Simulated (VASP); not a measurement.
# BaTe (F-43m) in VASP: further runs

Aim: see how the results for BaTe move with the level of theory and the settings. Levels: r2SCAN, LDA, PBE. Tasks: single point.

Program: VASP 6.6.1. These are calculated values, not measurements. Logs are shortened: lines on timing, memory, paths and dates and some standing lists are left out, and cuts for length are marked.

## 1. The cell of the first run

It takes space group F-43m (No. 216, cubic). The conventional cell has a = 7.828 Å, b = 7.828 Å, c = 7.828 Å, α = 90.00°, β = 90.00°, γ = 90.00°. Ba (site symmetry -43m) has 4 Te at 3.39 Å within 4.5 Å. Within 4.5 Å of Te (site symmetry -43m) lie 4 Ba at 3.39 Å.

## 2. Single point, r2SCAN

File POSCAR:

```
BaTe
1.0
    0.0000000000      3.9141586662      3.9141586662
    3.9141586662      0.0000000000      3.9141586662
    3.9141586662      3.9141586662      0.0000000000
Ba Te
1 1
Direct
    0.0000000000      0.0000000000      0.0000000000
    0.2500000000      0.2500000000      0.2500000000
```

File INCAR.step1:

```
SYSTEM = BaTe
  ALGO = Normal
  EDIFF = 1E-5
  ENCUT = 550
  GGA = PE
  GGA_COMPAT = .FALSE.
  ISMEAR = 0
  LASPH = .TRUE.
  LCHARG = .FALSE.
  LREAL = .FALSE.
  LWAVE = .TRUE.
  NBANDS = 15
  NELM = 120
  PREC = Accurate
  SIGMA = 0.01
```

File INCAR.step2:

```
SYSTEM = BaTe
  ALGO = Normal
  EDIFF = 1E-6
  ENCUT = 550
  GGA_COMPAT = .FALSE.
  ISIF = 2
  ISMEAR = 0
  ISTART = 1
  LASPH = .TRUE.
  LCHARG = .FALSE.
  LMIXTAU = .TRUE.
  LREAL = .FALSE.
  LWAVE = .FALSE.
  METAGGA = R2SCAN
  NBANDS = 15
  NELM = 120
  PREC = Accurate
  SIGMA = 0.01
```

File KPOINTS:

```
k-points
0
G
  2 2 2
  0 0 0
```

Potentials or basis: VASP PAW PBE potentials, release 64 (Ba_sv, Te).

Started as:

```console
> cat potpaw_PBE.64/Ba_sv/POTCAR potpaw_PBE.64/Te/POTCAR > POTCAR
> cp INCAR.step1 INCAR
> mpirun -np 1 vasp_std > vasp.out
> cp INCAR.step2 INCAR
> mpirun -np 1 vasp_std > vasp.out
```

OUTCAR:

```text
SYSTEM = BaTe
   EDIFF = 1E-6
   ENCUT = 550
   ISIF = 2
   ISMEAR = 0
   ISTART = 1
   LASPH = .TRUE.
   LREAL = .FALSE.
   METAGGA = R2SCAN
   NELM = 120
   PREC = Accurate

 ion  position               nearest neighbor table
   1  0.000  0.000  0.000-   2 3.39   2 3.39   2 3.39   2 3.39
   2  0.250  0.250  0.250-   1 3.39   1 3.39   1 3.39   1 3.39

  LATTYP: Found a face centered cubic cell.
 ALAT       =     7.8283173324

  Lattice vectors:

 A1 = (   0.0000000000,   3.9141586662,   3.9141586662)
 A2 = (   3.9141586662,   0.0000000000,   3.9141586662)
 A3 = (   3.9141586662,   3.9141586662,   0.0000000000)

Analysis of symmetry for initial positions (statically):
=====================================================================
 Subroutine PRICEL returns:
 Original cell was already a primitive cell.

 Routine SETGRP: Setting up the symmetry group for a
 face centered cubic supercell.

 Subroutine GETGRP returns: Found 24 space group operations
 (whereof 24 operations were pure point group operations)
 out of a pool of 48 trial point group operations.

The static configuration has the point symmetry T_d .

Analysis of symmetry for dynamics (positions and initial velocities):
=====================================================================
 Subroutine PRICEL returns:
 Original cell was already a primitive cell.

 Routine SETGRP: Setting up the symmetry group for a
 face centered cubic supercell.

 Subroutine GETGRP returns: Found 24 space group operations
 (whereof 24 operations were pure point group operations)
 out of a pool of 48 trial point group operations.

The dynamic configuration has the point symmetry T_d .

 Subroutine INISYM returns: Found 24 space group operations
 (whereof 24 operations are pure point group operations),
 and found     1 'primitive' translations

----------------------------------------------------------------------------------------

                                     Primitive cell

  volume of cell :     119.9348

  direct lattice vectors                    reciprocal lattice vectors
     0.000000000  3.914158666  3.914158666    -0.127741372  0.127741372  0.127741372
     3.914158666  0.000000000  3.914158666     0.127741372 -0.127741372  0.127741372
     3.914158666  3.914158666  0.000000000     0.127741372  0.127741372 -0.127741372

  length of vectors
     5.535456271  5.535456271  5.535456271     0.221254547  0.221254547  0.221254547

  position of ions in fractional coordinates (direct lattice)
     0.000000000  0.000000000  0.000000000
     0.250000000  0.250000000  0.250000000

  ion indices of the primitive-cell ions
   primitive index   ion index
                 1           1
                 2           2

----------------------------------------------------------------------------------------

 KPOINTS: k-points

Automatic generation of k-mesh.
 Grid dimensions read from file:
 generate k-points for:    2    2    2

 Generating k-lattice:

  Cartesian coordinates                     Fractional coordinates (reciprocal lattice)
    -0.063870686  0.063870686  0.063870686     0.500000000  0.000000000  0.000000000
     0.063870686 -0.063870686  0.063870686     0.000000000  0.500000000  0.000000000
     0.063870686  0.063870686 -0.063870686     0.000000000  0.000000000  0.500000000

  Length of vectors
     0.110627274  0.110627274  0.110627274

  Shift w.r.t. Gamma in fractional coordinates (k-lattice)
     0.000000000  0.000000000  0.000000000

 Subroutine IBZKPT returns following result:
 ===========================================

 Found      3 irreducible k-points:

 Following reciprocal coordinates:
            Coordinates               Weight
  0.000000  0.000000  0.000000      1.000000
  0.500000  0.000000  0.000000      4.000000
  0.500000  0.500000  0.000000      3.000000
   k-points           NKPTS =      3   k-points in BZ     NKDIM =      3   number of bands    NBANDS=     15
   number of dos      NEDOS =    301   number of ions     NIONS =      2
   total plane-waves  NPLWV =  74088
   dimension x,y,z NGX =    42 NGY =   42 NGZ =   42
   dimension x,y,z NGXF=    84 NGYF=   84 NGZF=   84
   ions per type =               1   1
   NGX,Y,Z   is equivalent  to a cutoff of  12.61, 12.61, 12.61 a.u.
   NGXF,Y,Z  is equivalent  to a cutoff of  25.23, 25.23, 25.23 a.u.
 SYSTEM =  BaTe
   PREC   = accura    normal or accurate (medium, high low for compatibility)
   ISTART =      1    job   : 0-new  1-cont  2-samecut
   ICHARG =      0    charge: 1-file 2-atom 10-const
   ISPIN  =      1    spin polarized calculation?
   LNONCOLLINEAR =      F non collinear calculations
   LSORBIT =      F    spin-orbit coupling
   LASPH  =      T    aspherical Exc in radial PAW
   ENCUT  =  550.0 eV  40.42 Ry    6.36 a.u.  10.59 10.59 10.59*2*pi/ulx,y,z
   NELM   =    120;   NELMIN=  2; NELMDL=  0     # of ELM steps
   EDIFF  = 0.1E-05   stopping-criterion for ELM
   LREAL  =      F    real-space projection
   EDIFFG = 0.1E-04   stopping-criterion for IOM
   NSW    =      0    number of steps for IOM
   IBRION =     -1    ionic relax: 0-MD 1-quasi-New 2-CG
   NFREE  =      0    steps in history (QN), initial steepest desc. (CG)
   ISIF   =      2    stress and relaxation
   ISYM   =      2    0-nonsym 1-usesym 2-fastsym
   POTIM  = 0.5000    time-step for ionic-motion
   TEBEG  =    0.0;   TEEND  =   0.0 temperature during run
   PSTRESS=    0.0 pullay stress
   NELECT =      16.0000    total number of electrons
   NUPDOWN=      -1.0000    fix difference up-down
   EMIN   =  10.00;   EMAX   =-10.00  energy-range for DOS
   EFERMI =   0.00;   METHOD = LEGACY
   ISMEAR =     0;   SIGMA  =   0.01  broadening in eV -4-tet -1-fermi 0-gaus
   EFERMI_NEDOS =   21; number of points for ismear=-14 and -15
   IALGO  =     38    algorithm
   IMIX   =      4    mixing-type and parameters
     AMIX     =   0.40;   BMIX     =  1.00
     AMIX_MAG =   1.60;   BMIX_MAG =  1.00
  volume/ion in A,a.u.               =      59.97       404.68
  Fermi-wavevector in a.u.,A,eV,Ry     =   0.836501  1.580757  9.520455  0.699734
  Thomas-Fermi vector in A             =   1.950236
   LORBIT       =      0    0 simple, 1 ext, 2 COOP (PROOUT), +10 PAW based schemes
   METAGGA = R2SCAN    functional components
   LHFCALC =     F    Hartree Fock is set to
   AEXX    =    0.0000 exact exchange contribution
   IVDW    =     0    specifies the selected vdW correction
   LEPSILON=     F    determine dielectric tensor
   LRPA    =     F    only Hartree local field effects (RPA)
 non-spin polarized calculation
 Gauss-broadening in eV      SIGMA  =   0.01
  energy-cutoff  :      550.00
  volume of cell :      119.93
 maximum number of plane-waves:      3527
   NGX = 21   NGY = 21   NGZ = 21

 number of electron      16.0000000 magnetization

 Free energy of the ion-electron system (eV)
  ---------------------------------------------------
  ext. energy  EPLUGINS =         0.00000000
  ---------------------------------------------------
  free energy    TOTEN  =       -55.28739981 eV

  energy without entropy =      -55.28739981  energy(sigma->0) =      -55.28739981

 E-fermi :  -0.0518     XC(G=0):  -7.0280

 val. band max:       -0.1628243036   @ k =   0.5000   0.5000   0.0000
 cond. band min:       2.7706956210   @ k =   0.0000   0.0000   0.0000
 fundamental gap:      2.9335199246
 Fermi energy:        -0.0517864482

 k-point     1 :       0.0000    0.0000    0.0000
  band No.  band energies     occupation
      1     -27.8661      2.00000
      2     -12.6329      2.00000
      3     -12.6329      2.00000
      4     -12.6329      2.00000
      5      -9.1407      2.00000
      6      -0.5912      2.00000
      7      -0.5912      2.00000
      8      -0.5912      2.00000
      9       2.7707      0.00000
     10       4.4095      0.00000
     11       4.4095      0.00000
     12       6.3727      0.00000
     13       6.3727      0.00000
     14       6.3727      0.00000
     15       8.3230      0.00000

 k-point     2 :       0.5000    0.0000    0.0000
  band No.  band energies     occupation
      1     -27.8623      2.00000
      2     -12.8110      2.00000
      3     -12.6482      2.00000
      4     -12.6482      2.00000
      5      -8.8572      2.00000
      6      -0.8554      2.00000
      7      -0.4061      2.00000
      8      -0.4061      2.00000
      9       4.1866      0.00000
     10       4.6142      0.00000
     11       4.6142      0.00000
     12       4.8054      0.00000
     13       5.4929      0.00000
     14       5.4929      0.00000
     15       7.6583      0.00000

 k-point     3 :       0.5000    0.5000    0.0000
  band No.  band energies     occupation
      1     -27.8610      2.00000
      2     -12.8352      2.00000
      3     -12.6694      2.00000
      4     -12.6694      2.00000
      5      -8.7632      2.00000
      6      -1.1227      2.00000
      7      -0.1628      2.00000
      8      -0.1628      2.00000
      9       2.9995      0.00000
     10       4.1899      0.00000
     11       5.2903      0.00000
     12       5.2903      0.00000
     13       5.3508      0.00000
     14       7.4207      0.00000
     15       8.0499      0.00000

------------------------ aborting loop because EDIFF is reached ----------------------------------------

  FORCE on cell =-STRESS in cart. coord.  units (eV):
  Direction    XX          YY          ZZ          XY          YZ          ZX
  --------------------------------------------------------------------------------------
  -------------------------------------------------------------------------------------
  Total        0.3086477      0.3086477      0.3086477      0.0000000     -0.0000000      0.0000000
  in kB        4.1231424      4.1231424      4.1231424      0.0000000     -0.0000000      0.0000000
  external PRESSURE =       4.1231424 kB  Pullay stress =       0.0000000 kB

 VOLUME and BASIS-vectors are now :
 -----------------------------------------------------------------------------
  energy-cutoff  :      550.00
  volume of cell :      119.93
      direct lattice vectors                 reciprocal lattice vectors
     0.000000000  3.914158666  3.914158666    -0.127741372  0.127741372  0.127741372
     3.914158666  0.000000000  3.914158666     0.127741372 -0.127741372  0.127741372
     3.914158666  3.914158666  0.000000000     0.127741372  0.127741372 -0.127741372

 POSITION                                       TOTAL-FORCE (eV/Angst)
 -----------------------------------------------------------------------------------
      0.00000      0.00000      0.00000         0.000000      0.000000      0.000000
      1.95708      1.95708      1.95708        -0.000000     -0.000000     -0.000000
 -----------------------------------------------------------------------------------
    total drift:                                0.000000      0.000000      0.000000

  FREE ENERGIE OF THE ION-ELECTRON SYSTEM (eV)
  ---------------------------------------------------
  free  energy   TOTEN  =       -55.2873998139 eV

  energy  without entropy=      -55.2873998139  energy(sigma->0) =      -55.28739981
```

Run time: 2 min. Hardware: 1 thread of Intel Xeon 8259CL, shared host; peak memory 0.28 GiB.

Results:

```
Free energy            : -55.2874 eV
Pressure               : 0.4 GPa
Band gap on the k mesh : 2.93 eV, indirect (least direct gap 3.16 eV)
```

Caveat: the k points lie up to 0.70 Å⁻¹ apart; the PAW data sets were made with another functional, which shifts forces and pressure a little; spin-orbit coupling is left out, which moves the levels of the heavy elements.

## 3. Single point, LDA

File INCAR:

```
SYSTEM = BaTe
  PREC = Accurate
  ENCUT = 500
  EDIFF = 1E-6
  ISMEAR = 0
  SIGMA = 0.01
  LREAL = .False.
  LASPH = .True.
  NELM = 120
  ALGO = Normal
  ISIF = 2
  LWAVE = .False.
  LCHARG = .False.
  GGA = CA
  NBANDS = 15
  GGA_COMPAT = .False.
```

File KPOINTS:

```
Automatic mesh
0
Gamma
  4 4 4
  0 0 0
```

POSCAR is that of step 2.

Potentials or basis: VASP PAW LDA potentials, release 64 (Ba_sv, Te).

Started as:

```console
> cat potpaw_LDA.64/Ba_sv/POTCAR potpaw_LDA.64/Te/POTCAR > POTCAR
> mpirun -np 1 vasp_std > vasp.out
```

Run time: 26 s. Hardware: 1 thread of Intel Xeon 8259CL, shared host; peak memory 0.2 GiB.

It converged, with:

```
Free energy            : -8.8342 eV
Pressure               : -1.3 GPa
Band gap on the k mesh : 2.31 eV, indirect (least direct gap 2.74 eV)
```

Levels at points of the mesh, in eV from the valence-band top:
| k point | band 4 | band 5 | band 6 | band 7 | band 8 | band 9 | band 10 | band 11 | band 12 | band 13 |
| --- | --- | --- | --- | --- | --- | --- | --- | --- | --- | --- |
| (0.00, 0.00, 0.00) | -12.03 | -8.80 | -0.45 | -0.45 | -0.45 | 2.31 | 4.02 | 4.02 | 5.97 | 5.97 |
| (0.50, 0.00, 0.00) | -12.04 | -8.53 | -0.74 | -0.26 | -0.26 | 3.84 | 4.21 | 4.21 | 4.31 | 5.11 |
| (0.50, 0.50, 0.00) | -12.06 | -8.43 | -1.01 | 0.00 | 0.00 | 2.74 | 3.76 | 4.86 | 4.88 | 4.88 |

Caveat: spin-orbit coupling is left out, which moves the levels of the heavy elements. A k mesh can miss the band edges.

## 4. Single point, PBE

File INCAR:

```
SYSTEM = BaTe
ALGO = Normal ; EDIFF = 1E-6
ENCUT = 500 ; GGA = PE
GGA_COMPAT = .False. ; ISIF = 2
ISMEAR = 0 ; LASPH = .True.
LCHARG = .False. ; LREAL = .False.
LWAVE = .False. ; NBANDS = 15
NELM = 120 ; PREC = Accurate
SIGMA = 0.01
```

File KPOINTS:

```
k-points
0
Gamma
  6 6 6
  0 0 0
```

POSCAR is that of step 3.

Potentials or basis: VASP PAW PBE potentials, release 64 (Ba_sv, Te).

Started as:

```console
> cat potpaw_PBE.64/Ba_sv/POTCAR potpaw_PBE.64/Te/POTCAR > POTCAR
> mpirun -np 1 vasp_std > vasp.out
```

OUTCAR:

```text
SYSTEM = BaTe
   EDIFF = 1E-6
   ENCUT = 500
   GGA = PE
   ISIF = 2
   ISMEAR = 0
   LASPH = .True.
   LREAL = .False.
   NELM = 120
   PREC = Accurate

 ion  position               nearest neighbor table
   1  0.000  0.000  0.000-   2 3.39   2 3.39   2 3.39   2 3.39
   2  0.250  0.250  0.250-   1 3.39   1 3.39   1 3.39   1 3.39

  LATTYP: Found a face centered cubic cell.
 ALAT       =     7.8283173324

  Lattice vectors:

 A1 = (   0.0000000000,   3.9141586662,   3.9141586662)
[... 462 lines left out ...]

------------------------ aborting loop because EDIFF is reached ----------------------------------------

  FORCE on cell =-STRESS in cart. coord.  units (eV):
  Direction    XX          YY          ZZ          XY          YZ          ZX
  --------------------------------------------------------------------------------------
  -------------------------------------------------------------------------------------
  Total        0.1564140      0.1564140      0.1564140     -0.0000000      0.0000000     -0.0000000
  in kB        2.0894927      2.0894927      2.0894927     -0.0000000      0.0000000     -0.0000000
  external PRESSURE =       2.0894927 kB  Pullay stress =       0.0000000 kB

 VOLUME and BASIS-vectors are now :
 -----------------------------------------------------------------------------
  energy-cutoff  :      500.00
  volume of cell :      119.93
      direct lattice vectors                 reciprocal lattice vectors
     0.000000000  3.914158666  3.914158666    -0.127741372  0.127741372  0.127741372
     3.914158666  0.000000000  3.914158666     0.127741372 -0.127741372  0.127741372
     3.914158666  3.914158666  0.000000000     0.127741372  0.127741372 -0.127741372

 POSITION                                       TOTAL-FORCE (eV/Angst)
 -----------------------------------------------------------------------------------
      0.00000      0.00000      0.00000         0.000000     -0.000000      0.000000
      1.95708      1.95708      1.95708        -0.000000      0.000000     -0.000000
 -----------------------------------------------------------------------------------
    total drift:                                0.000000      0.000000      0.000000

  FREE ENERGIE OF THE ION-ELECTRON SYSTEM (eV)
  ---------------------------------------------------
  free  energy   TOTEN  =        -8.0908540869 eV

  energy  without entropy=       -8.0908540869  energy(sigma->0) =       -8.09085409
```

OSZICAR:

```text
N       E                     dE             d eps       ncg     rms          rms(c)
DAV:   1     0.943651530421E+02    0.94365E+02   -0.58294E+03   480   0.839E+02
DAV:   2    -0.695868638040E+00   -0.95061E+02   -0.87429E+02   649   0.146E+02
DAV:   3    -0.827039607747E+01   -0.75745E+01   -0.75139E+01   671   0.474E+01
DAV:   4    -0.847503626520E+01   -0.20464E+00   -0.20458E+00   650   0.793E+00
DAV:   5    -0.847934657399E+01   -0.43103E-02   -0.43103E-02   718   0.946E-01    0.368E+00
DAV:   6    -0.811434979091E+01    0.36500E+00   -0.37677E-01   522   0.261E+00    0.248E+00
DAV:   7    -0.806847079578E+01    0.45879E-01   -0.29522E-01   592   0.238E+00    0.104E+00
DAV:   8    -0.808560545259E+01   -0.17135E-01   -0.36610E-02   529   0.113E+00    0.283E-01
DAV:   9    -0.808894474242E+01   -0.33393E-02   -0.77552E-03   543   0.468E-01    0.146E-01
DAV:  10    -0.809013031857E+01   -0.11856E-02   -0.99717E-04   543   0.174E-01    0.356E-02
DAV:  11    -0.809082193850E+01   -0.69162E-03   -0.89325E-04   522   0.131E-01    0.379E-02
DAV:  12    -0.809084611756E+01   -0.24179E-04   -0.41382E-05   691   0.313E-02    0.135E-02
DAV:  13    -0.809085276116E+01   -0.66436E-05   -0.24040E-05   529   0.210E-02    0.595E-03
DAV:  14    -0.809085403271E+01   -0.12715E-05   -0.32668E-06   613   0.778E-03    0.751E-03
DAV:  15    -0.809085408686E+01   -0.54156E-07   -0.22284E-07   464   0.274E-03
   1 F= -.80908541E+01 E0= -.80908541E+01  d E =-.755366E-48
```

stdout:

```text
POSCAR found type information on POSCAR BaTe
 POSCAR found :  2 types and       2 ions
 scaLAPACK will be used
 LDA part: xc-table for (Slater+PW92), standard interpolation
 POSCAR, INCAR and KPOINTS ok, starting setup
 FFT: planning ... GRIDC
 FFT: planning ... GRID_SOFT
 FFT: planning ... GRID
 WAVECAR not read
 entering main loop
```

Wall time 49 s (1 thread of Intel Xeon 8259CL, shared host); peak memory 0.25 GiB.

Results:

* Free energy: -8.0909 eV
* Pressure: 0.2 GPa
* Band gap on the k mesh: 2.58 eV, indirect (least direct gap 2.92 eV)

Caveat: spin-orbit coupling is left out, which moves the levels of the heavy elements.

## 5. The runs side by side

```csv
level,potentials or basis,k mesh,cutoff (eV),gap on the mesh (eV),pressure (GPa)
r2SCAN,"VASP PAW PBE potentials, release 64 (Ba_sv, Te)",2 × 2 × 2,550,2.93,0.4
LDA,"VASP PAW LDA potentials, release 64 (Ba_sv, Te)",4 × 4 × 4,500,2.31,-1.3
PBE,"VASP PAW PBE potentials, release 64 (Ba_sv, Te)",6 × 6 × 6,500,2.58,0.2
```

Alike in all rows: task single point; no spin polarisation; cell as given; smearing gaussian 0.01 eV.

Caveats: some runs use coarse meshes; spin-orbit coupling is left out, which moves the levels of the heavy elements; the PAW data sets were made with another functional, which shifts forces and pressure a little (some runs).

Total energies depend on the potentials used, so only differences within one code and one set of settings carry meaning.
